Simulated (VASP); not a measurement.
# In15P17 (a cell with a defect) in VASP: single point with PBE

Aim: the single point of In15P17 (a cell with a defect) with PBE.

All numbers are computed with VASP 6.6.1; they aren't measurements. Logs are shortened: lines on timing, memory, paths and dates and some standing lists are left out, and cuts for length are marked.

### Step 1. The cell of the first run

The cell holds a defect, 32 atoms: a = 10.233 Å, b = 10.233 Å, c = 10.233 Å, α = 109.47°, β = 109.47°, γ = 109.47°.

### Step 2. Single point, PBE, collinear spin

File INCAR:

```
SYSTEM = In15P17
PREC = Accurate
ENCUT = 400
EDIFF = 1E-6
ISMEAR = -1
SIGMA = 0.01
LREAL = Auto
LASPH = .True.
NELM = 200
ALGO = Normal
ISIF = 2
LWAVE = .False.
LCHARG = .True.
ISPIN = 2
MAGMOM = 0 0.01 0.01 0 0.01 0.01 0 0.01 0.01 0.01 0.01 0 0 0.01 0 0.19 0 0.01 0 0 0.01 0.01 0.01 0.01 0 0.01 0.12 0.01 0 0.01 0.01 0
LORBIT = 11
NUPDOWN = 1.0
GGA = PE
LELF = .True.
LVHAR = .True.
NBANDS = 166
NELECT = 281.0
GGA_COMPAT = .False.
```

File KPOINTS:

```
Automatic mesh
0
Gamma
  1 1 1
  0 0 0
```

File POSCAR:

```
In15P17
1.0
   -5.9082634705      5.9082634705     -5.9082634705
    5.9082634705      5.9082634705      5.9082634705
    5.9082634705     -5.9082634705     -5.9082634705
In P
15 17
Direct
    0.0031462925      0.0029379106      0.0023430928
    0.0040370952      0.2536947364      0.7506990816
    0.0044642252      0.5002248414      0.5039957420
    0.0029514077      0.7518974879      0.2530454961
    0.2539414798      0.0038646943      0.7507076597
    0.2543398889      0.5007453383      0.2538983030
    0.2513678633      0.7509300343      0.0008711057
    0.5004365606      0.0043056807      0.5039947444
    0.5009442975      0.2540748137      0.2538985322
    0.5048919444      0.5046890444     -0.0051882446
    0.5053601380      0.7453728932      0.7550862104
    0.7521159464      0.0026612424      0.2530533602
    0.7511689244      0.2511783944      0.0009173568
    0.7455584399      0.5051328383      0.7550595804
    0.7509694619      0.7507767883      0.5011223712
    0.2200597026      0.2198484454      0.4697627546
    0.0021206253      0.0019096129      0.7499240403
    0.0105065774      0.2478773669      0.4985737973
    0.0024661347      0.4997574222      0.2522393509
    0.0030934242      0.7530351010      0.0032551570
    0.2480896197      0.0103255933      0.4985646486
    0.2489345392      0.2487248480      0.2597827543
    0.2552647972      0.5026847599      0.0028498941
    0.2553811132      0.7528783084      0.7526300019
    0.4999775021      0.0021942106      0.2522100987
    0.5028591770      0.2550771375      0.0028606514
    0.4831971464      0.4829869500      0.7327263471
    0.5027975520      0.7532832878      0.5052161258
    0.7532640297      0.0028936119      0.0032321591
    0.7531109858      0.2551910263      0.7526732524
    0.7534191580      0.5025575618      0.5051850774
    0.7528054562      0.7525844409      0.2525586296
```

Potentials or basis: VASP PAW PBE potentials, release 64 (In_d, P).

Command:

```console
cat potpaw_PBE.64/In_d/POTCAR potpaw_PBE.64/P/POTCAR > POTCAR
mpirun -np 1 vasp_gam > vasp.out
```

OUTCAR:

```text
SYSTEM = In15P17
   PREC = Accurate
   ENCUT = 400
   EDIFF = 1E-6
   ISMEAR = -1
   LREAL = Auto
   LASPH = .True.
   NELM = 200
   ISIF = 2
   ISPIN = 2
   LORBIT = 11
   NUPDOWN = 1.0
   GGA = PE
   NELECT = 281.0

 ion  position               nearest neighbor table
   1  0.003  0.003  0.002-  22 2.56  29 2.56  20 2.56  17 2.58
   2  0.004  0.254  0.751-  23 2.57  17 2.57  30 2.58  18 2.58
   3  0.004  0.500  0.504-  24 2.57  19 2.57  31 2.58  18 2.59
   4  0.003  0.752  0.253-  21 2.56  32 2.56  20 2.56  19 2.58
   5  0.254  0.004  0.751-  26 2.57  17 2.57  24 2.58  21 2.58
   6  0.254  0.501  0.254-  28 2.57  19 2.57  23 2.58  22 2.58
   7  0.251  0.751  0.001-  20 2.56  23 2.56  24 2.56  25 2.56
   8  0.500  0.004  0.504-  30 2.57  25 2.57  28 2.58  21 2.59
   9  0.501  0.254  0.254-  31 2.57  25 2.57  26 2.58  22 2.58
  10  0.505  0.505  0.995-  27 2.54  32 2.57  26 2.58  23 2.58  11 4.01  14 4.01
  11  0.505  0.745  0.755-  27 2.54  29 2.57  24 2.58  28 2.58  10 4.01  14 4.01
  12  0.752  0.003  0.253-  18 2.56  32 2.56  29 2.56  25 2.58
  13  0.751  0.251  0.001-  29 2.56  30 2.56  26 2.56  19 2.56
  14  0.746  0.505  0.755-  27 2.54  20 2.57  31 2.58  30 2.58  10 4.01  11 4.01
  15  0.751  0.751  0.501-  32 2.56  17 2.56  28 2.56  31 2.56
  16  0.220  0.220  0.470-  21 2.35  18 2.35  22 2.36  27 2.69
  17  0.002  0.002  0.750-  15 2.56   2 2.57   5 2.57   1 2.58
  18  0.011  0.248  0.499-  16 2.35  12 2.56   2 2.58   3 2.59
  19  0.002  0.500  0.252-  13 2.56   3 2.57   6 2.57   4 2.58
  20  0.003  0.753  0.003-   7 2.56   1 2.56   4 2.56  14 2.57
[... 10 lines left out ...]
  31  0.753  0.503  0.505-  15 2.56   9 2.57  14 2.58   3 2.58
  32  0.753  0.753  0.253-  15 2.56  12 2.56   4 2.56  10 2.57

  LATTYP: Found a body centered cubic cell.
 ALAT       =    11.8165269410

  Lattice vectors:

 A1 = (  -5.9082634705,   5.9082634705,  -5.9082634705)
 A2 = (   5.9082634705,   5.9082634705,   5.9082634705)
 A3 = (   5.9082634705,  -5.9082634705,  -5.9082634705)

Analysis of symmetry for initial positions (statically):
=====================================================================
 Subroutine PRICEL returns:
 Original cell was already a primitive cell.

 Routine SETGRP: Setting up the symmetry group for a
 body centered cubic supercell.

 Subroutine GETGRP returns: Found  1 space group operations
 (whereof  1 operations were pure point group operations)
 out of a pool of 48 trial point group operations.

The static configuration has the point symmetry C_1 .

Analysis of symmetry for dynamics (positions and initial velocities):
=====================================================================
 Subroutine PRICEL returns:
 Original cell was already a primitive cell.

[... 201 lines left out ...]
  free energy    TOTEN  =      -127.20775998 eV

  energy without entropy =     -127.20775998  energy(sigma->0) =     -127.20775998

 E-fermi :   5.2138     XC(G=0):  -9.1557

 val. band max:        5.5501712586   @ k =   0.0000   0.0000   0.0000
 cond. band min:       5.9475788075   @ k =   0.0000   0.0000   0.0000
 fundamental gap:      0.3974075489
 Fermi energy:         5.8450445884

 spin component 1

 k-point     1 :       0.0000    0.0000    0.0000
  band No.  band energies     occupation
      1      -9.4722      1.00000
      2      -9.4624      1.00000
      3      -9.4622      1.00000
      4      -9.4490      1.00000
      5      -9.4137      1.00000
      6      -9.4136      1.00000
[... 144 lines left out ...]
    151       7.7045      0.00000
    152       7.7331      0.00000
 Fermi energy:         5.2138254385

 spin component 2

 k-point     1 :       0.0000    0.0000    0.0000
  band No.  band energies     occupation
      1      -9.4678      1.00000
      2      -9.4602      1.00000
      3      -9.4600      1.00000
      4      -9.4441      1.00000
      5      -9.4097      1.00000
      6      -9.4096      1.00000
[... 144 lines left out ...]
    151       7.7310      0.00000
    152       7.7467      0.00000
 [bands above 152 left out]

------------------------ aborting loop because EDIFF is reached ----------------------------------------

  FORCE on cell =-STRESS in cart. coord.  units (eV):
  Direction    XX          YY          ZZ          XY          YZ          ZX
  --------------------------------------------------------------------------------------
  -------------------------------------------------------------------------------------
  Total       21.2035937     21.2566586     21.2019561      1.4790407     -1.4700847     -1.5343520
  in kB       41.1794463     41.2825035     41.1762659      2.8724412     -2.8550478     -2.9798612
  external PRESSURE =      41.2127386 kB  Pullay stress =       0.0000000 kB

 VOLUME and BASIS-vectors are now :
 -----------------------------------------------------------------------------
  energy-cutoff  :      400.00
  volume of cell :      824.97
      direct lattice vectors                 reciprocal lattice vectors
    -5.908263470  5.908263470 -5.908263470     0.000000000  0.084627235 -0.084627235
     5.908263470  5.908263470  5.908263470     0.084627235  0.084627235  0.000000000
     5.908263470 -5.908263470 -5.908263470     0.084627235  0.000000000 -0.084627235

 POSITION                                       TOTAL-FORCE (eV/Angst)
 -----------------------------------------------------------------------------------
      0.01261      0.02210     -0.01507        -0.065836     -0.126615      0.063929
      5.91037     -2.91258     -2.96028         0.175871     -0.007078     -0.061146
      5.90682      0.00410     -0.04866         0.173374      0.052813      0.011758
      5.92003      2.96479      2.92991        -0.062828     -0.063756      0.131306
      2.95786     -2.91219     -5.91290         0.059999     -0.009383     -0.175188
      2.95593      2.96114     -0.04427         0.068324      0.175628      0.012619
[... 24 lines left out ...]
      1.50261      4.43587     -4.46692        -0.138650     -0.000577     -0.104524
      1.49088      7.40206     -1.49349        -0.076126     -0.047616      0.071611
 -----------------------------------------------------------------------------------
    total drift:                               -0.002890     -0.001356      0.002003

  FREE ENERGIE OF THE ION-ELECTRON SYSTEM (eV)
  ---------------------------------------------------
  free  energy   TOTEN  =      -127.2077599788 eV

  energy  without entropy=     -127.2077599788  energy(sigma->0) =     -127.20775998

 total charge

# of ion       s       p       d       tot
------------------------------------------
    1        0.835   0.740   9.899  11.474
    2        0.838   0.724   9.897  11.460
    3        0.838   0.723   9.897  11.458
    4        0.835   0.740   9.899  11.474
    5        0.838   0.724   9.897  11.459
    6        0.838   0.725   9.897  11.460
[... 24 lines left out ...]
   31        1.035   1.493   0.000   2.529
   32        1.031   1.502   0.000   2.533
--------------------------------------------------
tot         30.352  35.960 148.477 214.789

 magnetization (x)

# of ion       s       p       d       tot
------------------------------------------
    1       -0.000   0.002   0.001   0.002
    2        0.002   0.005   0.001   0.008
    3        0.002   0.005   0.001   0.008
    4       -0.000   0.002   0.001   0.003
    5        0.002   0.005   0.001   0.008
    6        0.002   0.005   0.001   0.008
[... 24 lines left out ...]
   31        0.002   0.002   0.000   0.003
   32       -0.001  -0.000   0.000  -0.001
--------------------------------------------------
tot          0.069   0.285   0.016   0.370
```

Run time: 12 min. Hardware: 1 thread of Oxide Virtual Turin-like, shared host; peak memory 0.88 GiB.

Results:

* Free energy: -127.2078 eV
* Largest force: 0.760 eV/Å
* Net moment: 1.00 μB per cell
* Site moments: In +0.00, +0.01 (each value once); P +0.16, -0.00, +0.00, +0.09 (each value once) μB
* Valence electrons inside the program's atomic spheres: In 11.47, 11.46, 11.48 (each value once); P 2.37, 2.53, 2.51, 2.50 (each value once)

Forces in eV/Å, atoms in the order of the input:
```
In  -0.066 -0.127  0.064
In   0.176 -0.007 -0.061
In   0.173  0.053  0.012
In  -0.063 -0.064  0.131
In   0.060 -0.009 -0.175
In   0.068  0.176  0.013
In   0.000 -0.058  0.058
In  -0.012  0.053 -0.175
In  -0.013  0.174 -0.067
In   0.147 -0.149 -0.146
In   0.146  0.147  0.151
In  -0.131 -0.058  0.066
In  -0.057 -0.059  0.003
In  -0.151  0.147 -0.148
In  -0.059 -0.008  0.059
P   -0.209 -0.211  0.210
P    0.084 -0.039 -0.086
P   -0.437  0.429 -0.402
P    0.081  0.084  0.036
P   -0.048 -0.074  0.073
P    0.403  0.429  0.437
P    0.427 -0.461 -0.428
P   -0.010 -0.143 -0.104
P   -0.005  0.107  0.140
P   -0.035  0.085 -0.079
P    0.102 -0.141  0.006
P   -0.253 -0.255  0.254
P    0.104 -0.003  0.140
P   -0.069 -0.078  0.046
P   -0.140  0.106  0.007
P   -0.139 -0.001 -0.105
P   -0.076 -0.048  0.072
```

Caveat: the k points lie up to 0.75 Å⁻¹ apart; the cell carries a net charge on a neutralising background, which shifts energy and pressure; the cell is charged against a uniform background, so pressure and absolute levels hang on convention; spin-orbit coupling is left out, which moves the levels of the heavy elements; the total moment is fixed, so each spin has its own Fermi level and the state may be an excited one.
